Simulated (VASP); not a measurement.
# GaP in VASP: further runs

The runs below take GaP through single point, with PBEsol, r2SCAN.

Everything below comes from runs of VASP 6.6.1. Logs are shortened: lines on timing, memory, paths and dates and some standing lists are left out, and cuts for length are marked.

### Step 1. The cell of the first run

Symmetry: F-43m, No. 216, cubic system. The conventional cell has a = 5.438 Å, b = 5.438 Å, c = 5.438 Å, α = 90.00°, β = 90.00°, γ = 90.00°. Within 3.1 Å of Ga (site symmetry -43m) lie 4 P at 2.35 Å. Within 3.1 Å of P (site symmetry -43m) lie 4 Ga at 2.35 Å.

### Step 2. Single point, PBEsol

Input file INCAR:

```
ALGO = Normal
EDIFF = 1E-6
ENCUT = 400
GGA = PS
GGA_COMPAT = F
ISIF = 2
ISMEAR = -1
LASPH = T
LCHARG = F
LREAL = F
LWAVE = F
NBANDS = 26
NELM = 120
PREC = Accurate
SIGMA = 0.05
```

Input file KPOINTS:

```
k-points
0
Gamma
  6 6 4
```

Input file POSCAR:

```
GaP
1.0
    2.7192440000      2.7192440000      0.0000000000
   -2.7192440000      2.7192440000      0.0000000000
    0.0000000000      0.0000000000      5.4384880000
Ga P
2 2
Direct
    0.0000000000      0.0000000000      0.0000000000
    0.5000000000      0.5000000000      0.5000000000
    0.5000000000      0.0000000000      0.2500000000
    0.0000000000      0.5000000000      0.7500000000
```

Potentials or basis: VASP PAW PBE potentials, release 64 (Ga_d, P).

The run is started by

```sh
$ cat potpaw_PBE.64/Ga_d/POTCAR potpaw_PBE.64/P/POTCAR > POTCAR
$ mpirun -np 1 vasp_std > vasp.out
```

OUTCAR:

```text
EDIFF = 1E-6
   ENCUT = 400
   GGA = PS
   ISIF = 2
   ISMEAR = -1
   LASPH = T
   LREAL = F
   NELM = 120
   PREC = Accurate

 ion  position               nearest neighbor table
   1  0.000  0.000  0.000-   3 2.35   4 2.35   4 2.35   3 2.35
   2  0.500  0.500  0.500-   3 2.35   4 2.35   3 2.35   4 2.35
   3  0.500  0.000  0.250-   1 2.35   2 2.35   2 2.35   1 2.35
   4  0.000  0.500  0.750-   1 2.35   2 2.35   1 2.35   2 2.35

  LATTYP: Found a simple tetragonal cell.
 ALAT       =     3.8455917442
 C/A-ratio  =     1.4142135624

  Lattice vectors:

 A1 = (   2.7192440000,   2.7192440000,   0.0000000000)
 A2 = (  -2.7192440000,   2.7192440000,   0.0000000000)
 A3 = (   0.0000000000,   0.0000000000,   5.4384880000)

Analysis of symmetry for initial positions (statically):
=====================================================================
 Subroutine PRICEL returns following result:

  LATTYP: Found a face centered cubic cell.
 ALAT       =     5.4384880000

  Lattice vectors:

 A1 = (   0.0000000000,  -2.7192440000,  -2.7192440000)
 A2 = (   2.7192440000,   0.0000000000,  -2.7192440000)
 A3 = (   2.7192440000,  -2.7192440000,   0.0000000000)

   2 primitive cells build up your supercell.

 Routine SETGRP: Setting up the symmetry group for a
 simple tetragonal supercell.

 Subroutine GETGRP returns: Found  8 space group operations
 (whereof  8 operations were pure point group operations)
 out of a pool of 16 trial point group operations.

The static configuration has the point symmetry D_2d.

Analysis of symmetry for dynamics (positions and initial velocities):
=====================================================================
 Subroutine PRICEL returns following result:

  LATTYP: Found a face centered cubic cell.
 ALAT       =     5.4384880000

  Lattice vectors:

 A1 = (   0.0000000000,  -2.7192440000,  -2.7192440000)
 A2 = (   2.7192440000,   0.0000000000,  -2.7192440000)
 A3 = (   2.7192440000,  -2.7192440000,   0.0000000000)

   2 primitive cells build up your supercell.

 Routine SETGRP: Setting up the symmetry group for a
 simple tetragonal supercell.

 Subroutine GETGRP returns: Found  8 space group operations
 (whereof  8 operations were pure point group operations)
 out of a pool of 16 trial point group operations.

The dynamic configuration has the point symmetry D_2d.

 Subroutine INISYM returns: Found  8 space group operations
 (whereof  8 operations are pure point group operations),
 and found     2 'primitive' translations

----------------------------------------------------------------------------------------

                                     Primitive cell

  volume of cell :      40.2137

  direct lattice vectors                    reciprocal lattice vectors
     0.000000000 -2.719244000 -2.719244000    -0.183874636 -0.183874636 -0.183874636
     2.719244000  0.000000000 -2.719244000     0.183874636  0.183874636 -0.183874636
     2.719244000 -2.719244000  0.000000000     0.183874636 -0.183874636  0.183874636

  length of vectors
     3.845591744  3.845591744  3.845591744     0.318480211  0.318480211  0.318480211

  position of ions in fractional coordinates (direct lattice)
     0.000000000  0.000000000  0.000000000
     0.250000000  0.250000000  0.250000000

  ion indices of the primitive-cell ions
   primitive index   ion index
                 1           1
                 2           3

----------------------------------------------------------------------------------------

 KPOINTS: k-points

Automatic generation of k-mesh.
 Grid dimensions read from file:
 generate k-points for:    6    6    4

 Generating k-lattice:

  Cartesian coordinates                     Fractional coordinates (reciprocal lattice)
     0.030645773  0.030645773  0.000000000     0.166666667  0.000000000  0.000000000
    -0.030645773  0.030645773  0.000000000     0.000000000  0.166666667  0.000000000
     0.000000000  0.000000000  0.045968659     0.000000000  0.000000000  0.250000000

  Length of vectors
     0.043339667  0.043339667  0.045968659

  Shift w.r.t. Gamma in fractional coordinates (k-lattice)
     0.000000000  0.000000000  0.000000000

 Subroutine IBZKPT returns following result:
 ===========================================

 Found     30 irreducible k-points:

 Following reciprocal coordinates:
            Coordinates               Weight
  0.000000  0.000000  0.000000      1.000000
  0.166667  0.000000  0.000000      4.000000
  0.333333  0.000000  0.000000      4.000000
  0.500000  0.000000  0.000000      2.000000
  0.166667  0.166667  0.000000      4.000000
  0.333333  0.166667  0.000000      8.000000
[... 16 lines left out ...]
  0.333333  0.000000  0.500000      4.000000
  0.500000  0.000000  0.500000      2.000000
 [... further k-points ...]
   k-points           NKPTS =     30   k-points in BZ     NKDIM =     30   number of bands    NBANDS=     26
   number of dos      NEDOS =    301   number of ions     NIONS =      4
   total plane-waves  NPLWV =  28224
   dimension x,y,z NGX =    28 NGY =   28 NGZ =   36
   dimension x,y,z NGXF=    56 NGYF=   56 NGZF=   72
   ions per type =               2   2
   NGX,Y,Z   is equivalent  to a cutoff of  12.10, 12.10, 11.00 a.u.
   NGXF,Y,Z  is equivalent  to a cutoff of  24.21, 24.21, 22.01 a.u.
 SYSTEM =  unknown system
   PREC   = accura    normal or accurate (medium, high low for compatibility)
   ISTART =      0    job   : 0-new  1-cont  2-samecut
   ICHARG =      2    charge: 1-file 2-atom 10-const
   ISPIN  =      1    spin polarized calculation?
   LNONCOLLINEAR =      F non collinear calculations
   LSORBIT =      F    spin-orbit coupling
   LASPH  =      T    aspherical Exc in radial PAW
   ENCUT  =  400.0 eV  29.40 Ry    5.42 a.u.   6.27  6.27  8.87*2*pi/ulx,y,z
   NELM   =    120;   NELMIN=  2; NELMDL= -5     # of ELM steps
   EDIFF  = 0.1E-05   stopping-criterion for ELM
   LREAL  =      F    real-space projection
   EDIFFG = 0.1E-04   stopping-criterion for IOM
   NSW    =      0    number of steps for IOM
   IBRION =     -1    ionic relax: 0-MD 1-quasi-New 2-CG
   NFREE  =      0    steps in history (QN), initial steepest desc. (CG)
   ISIF   =      2    stress and relaxation
   ISYM   =      2    0-nonsym 1-usesym 2-fastsym
   POTIM  = 0.5000    time-step for ionic-motion
   TEBEG  =    0.0;   TEEND  =   0.0 temperature during run
   PSTRESS=    0.0 pullay stress
   NELECT =      36.0000    total number of electrons
   NUPDOWN=      -1.0000    fix difference up-down
   EMIN   =  10.00;   EMAX   =-10.00  energy-range for DOS
   EFERMI =   0.00;   METHOD = LEGACY
   ISMEAR =    -1;   SIGMA  =   0.05  broadening in eV -4-tet -1-fermi 0-gaus
   EFERMI_NEDOS =   21; number of points for ismear=-14 and -15
   IALGO  =     38    algorithm
   IMIX   =      4    mixing-type and parameters
     AMIX     =   0.40;   BMIX     =  1.00
     AMIX_MAG =   1.60;   BMIX_MAG =  1.00
  volume/ion in A,a.u.               =      20.11       135.69
  Fermi-wavevector in a.u.,A,eV,Ry     =   1.252297  2.366499 21.337321  1.568249
  Thomas-Fermi vector in A             =   2.386204
   LORBIT       =      0    0 simple, 1 ext, 2 COOP (PROOUT), +10 PAW based schemes
   GGA     = PS    functional components
   LHFCALC =     F    Hartree Fock is set to
   AEXX    =    0.0000 exact exchange contribution
   IVDW    =     0    specifies the selected vdW correction
   LEPSILON=     F    determine dielectric tensor
   LRPA    =     F    only Hartree local field effects (RPA)
 non-spin polarized calculation
  energy-cutoff  :      400.00
  volume of cell :       80.43
 maximum number of plane-waves:      1484
 NGX is ok and might be reduce to    28

 number of electron      36.0000015 magnetization

 Free energy of the ion-electron system (eV)
  ---------------------------------------------------
  ext. energy  EPLUGINS =         0.00000000
  ---------------------------------------------------
  free energy    TOTEN  =       -19.83296857 eV

  energy without entropy =      -19.83296854  energy(sigma->0) =      -19.83296855

 E-fermi :   5.3766     XC(G=0): -10.0508

 val. band max:        4.6380912864   @ k =   0.0000   0.0000   0.0000
 cond. band min:       6.1394660806   @ k =   0.0000   0.0000   0.0000
 fundamental gap:      1.5013747942
 Fermi energy:         5.3766278371

 k-point     1 :       0.0000    0.0000    0.0000
  band No.  band energies     occupation
      1     -10.0352      2.00000
      2      -9.9146      2.00000
      3      -9.9146      2.00000
      4      -9.9140      2.00000
      5      -9.8500      2.00000
      6      -9.8473      2.00000
[... 18 lines left out ...]
     25      13.2313      0.00000
     26      14.4182      0.00000

 k-point     2 :       0.1667    0.0000    0.0000
  band No.  band energies     occupation
      1     -10.0268      2.00000
      2      -9.9321      2.00000
      3      -9.9098      2.00000
      4      -9.9062      2.00000
      5      -9.8591      2.00000
      6      -9.8515      2.00000
[... 18 lines left out ...]
     25      13.3013      0.00000
     26      13.6882      0.00000

 k-point     3 :       0.3333    0.0000    0.0000
  band No.  band energies     occupation
      1     -10.0105      2.00000
      2      -9.9663      2.00000
      3      -9.8968      2.00000
      4      -9.8931      2.00000
      5      -9.8751      2.00000
      6      -9.8632      2.00000
[... 572 lines left out ...]
 k-point    23 :       0.3333    0.0000    0.5000
  band No.  band energies     occupation
      1      -9.9921      2.00000
      2      -9.9921      2.00000
      3      -9.8899      2.00000
      4      -9.8899      2.00000
      5      -9.8871      2.00000
      6      -9.8871      2.00000
[... 18 lines left out ...]
     25      12.2052      0.00000
     26      12.2052      0.00000

 k-point    24 :       0.5000    0.0000    0.5000
  band No.  band energies     occupation
      1      -9.9990      2.00000
      2      -9.9990      2.00000
      3      -9.8889      2.00000
      4      -9.8889      2.00000
      5      -9.8887      2.00000
      6      -9.8887      2.00000
[... 18 lines left out ...]
     25      12.7378      0.00000
     26      12.7378      0.00000

 [... further k-points ...]

------------------------ aborting loop because EDIFF is reached ----------------------------------------

  FORCE on cell =-STRESS in cart. coord.  units (eV):
  Direction    XX          YY          ZZ          XY          YZ          ZX
  --------------------------------------------------------------------------------------
  -------------------------------------------------------------------------------------
  Total       -0.1270090     -0.1270090     -0.2061982      0.0000000      0.0000000      0.0000000
  in kB       -2.5301160     -2.5301160     -4.1076258      0.0000000      0.0000000      0.0000000
  external PRESSURE =      -3.0559526 kB  Pullay stress =       0.0000000 kB

 VOLUME and BASIS-vectors are now :
 -----------------------------------------------------------------------------
  energy-cutoff  :      400.00
  volume of cell :       80.43
      direct lattice vectors                 reciprocal lattice vectors
     2.719244000  2.719244000  0.000000000     0.183874636  0.183874636  0.000000000
    -2.719244000  2.719244000  0.000000000    -0.183874636  0.183874636  0.000000000
     0.000000000  0.000000000  5.438488000     0.000000000  0.000000000  0.183874636

 POSITION                                       TOTAL-FORCE (eV/Angst)
 -----------------------------------------------------------------------------------
      0.00000      0.00000      0.00000        -0.000000     -0.000000      0.000000
      0.00000      2.71924      2.71924         0.000000     -0.000000     -0.000000
      1.35962      1.35962      1.35962         0.000000      0.000000      0.000000
     -1.35962      1.35962      4.07887         0.000000      0.000000      0.000000
 -----------------------------------------------------------------------------------
    total drift:                               -0.000000      0.000000      0.000000

  FREE ENERGIE OF THE ION-ELECTRON SYSTEM (eV)
  ---------------------------------------------------
  free  energy   TOTEN  =       -19.8329685693 eV

  energy  without entropy=      -19.8329685395  energy(sigma->0) =      -19.83296855
```

Wall time 30 s (1 thread of Intel Xeon 8481C, shared host); peak memory 0.19 GiB.

Results:

* Free energy: -19.8330 eV
* Pressure: -0.3 GPa
* Band gap on the k mesh: 1.50 eV

Levels at points of the mesh, in eV from the valence-band top:
```tsv
k point	band 16	band 17	band 18	band 19	band 20	band 21
(0.00, 0.00, 0.00)	0.00	0.00	0.00	1.50	1.71	1.80
(0.50, 0.00, 0.00)	-3.48	-1.23	-1.23	3.10	3.10	5.64
(0.50, 0.50, 0.00)	-2.74	-2.74	-2.74	1.50	1.50	1.71
(0.00, 0.00, 0.50)	-1.72	-1.72	-1.72	2.07	2.07	3.64
(0.50, 0.00, 0.50)	-1.14	-1.14	-1.14	1.60	1.60	4.65
(0.50, 0.50, 0.50)	-3.66	-3.51	-3.51	4.61	4.61	4.86
```

Caveat: the PAW data sets were made with another functional, which shifts forces and pressure a little.

### Step 3. Single point, r2SCAN

Changes to POSCAR since step 2:

```diff
@@ -4,3 +4,3 @@
    -2.7192440000      2.7192440000      0.0000000000
-    0.0000000000      0.0000000000      5.4384880000
+    0.0000000000      0.0000000000      5.4350820000
 Ga P
```

Input file INCAR.step1:

```
PREC = Accurate ; ENCUT = 440
ISMEAR = -1 ; SIGMA = 0.05
LREAL = False ; LASPH = True
NELM = 120 ; NBANDS = 26
GGA = PE ; ALGO = Normal
EDIFF = 1E-5 ; LWAVE = True
LCHARG = False ; GGA_COMPAT = False
```

Input file INCAR.step2:

```
PREC = Accurate ; ENCUT = 440
EDIFF = 1E-6 ; ISMEAR = -1
SIGMA = 0.05 ; LREAL = False
LASPH = True ; NELM = 120
ALGO = Normal ; ISIF = 2
LWAVE = False ; LCHARG = False
METAGGA = R2SCAN ; LMIXTAU = True
NBANDS = 26 ; ISTART = 1
GGA_COMPAT = False
```

Input file KPOINTS:

```
Automatic mesh
0
Gamma
  4 4 2
```

Potentials or basis: VASP PAW PBE potentials, release 64 (Ga_d, P).

The run is started by

```sh
$ cat potpaw_PBE.64/Ga_d/POTCAR potpaw_PBE.64/P/POTCAR > POTCAR
$ cp INCAR.step1 INCAR
$ mpirun -np 1 vasp_std > vasp.out
$ cp INCAR.step2 INCAR
$ mpirun -np 1 vasp_std > vasp.out
```

Wall time 79 s (1 thread of Intel Xeon 8481C, shared host); peak memory 0.18 GiB.

The run converged. Its results:

| Property | Result |
| --- | --- |
| Free energy | -42.8232 eV |
| Pressure | 0.7 GPa |
| Band gap on the k mesh | 1.88 eV |

Stress tensor (GPa, compression positive):
```
1.09 0.00 0.00
0.00 1.09 0.00
0.00 0.00 0.05
```

Levels at points of the mesh, in eV from the valence-band top:
```
           k point  band 14  band 15  band 16  band 17  band 18  band 19  band 20  band 21  band 22  band 23
(0.00, 0.00, 0.00)    -2.83    -2.83     0.00     0.00     0.00     1.88     2.09     2.40     4.17     4.17
(0.50, 0.00, 0.00)    -5.59    -3.54    -3.54    -1.27    -1.27     3.53     3.53     6.17     6.17     6.25
(0.50, 0.50, 0.00)    -7.00    -2.83    -2.83    -2.82    -2.82     1.89     1.89     2.08     2.08    11.40
(0.00, 0.00, 0.50)    -3.74    -1.78    -1.78    -1.78    -1.78     2.44     2.44     4.13     4.13     7.23
(0.50, 0.00, 0.50)    -6.90    -1.19    -1.19    -1.18    -1.18     2.06     2.06     5.04     5.04     5.05
(0.50, 0.50, 0.50)    -6.78    -3.74    -3.74    -3.58    -3.58     5.04     5.04     5.34     5.34     6.56
```

Caveat: the k points lie up to 0.58 Å⁻¹ apart; the PAW data sets were made with another functional, which shifts forces and pressure a little.
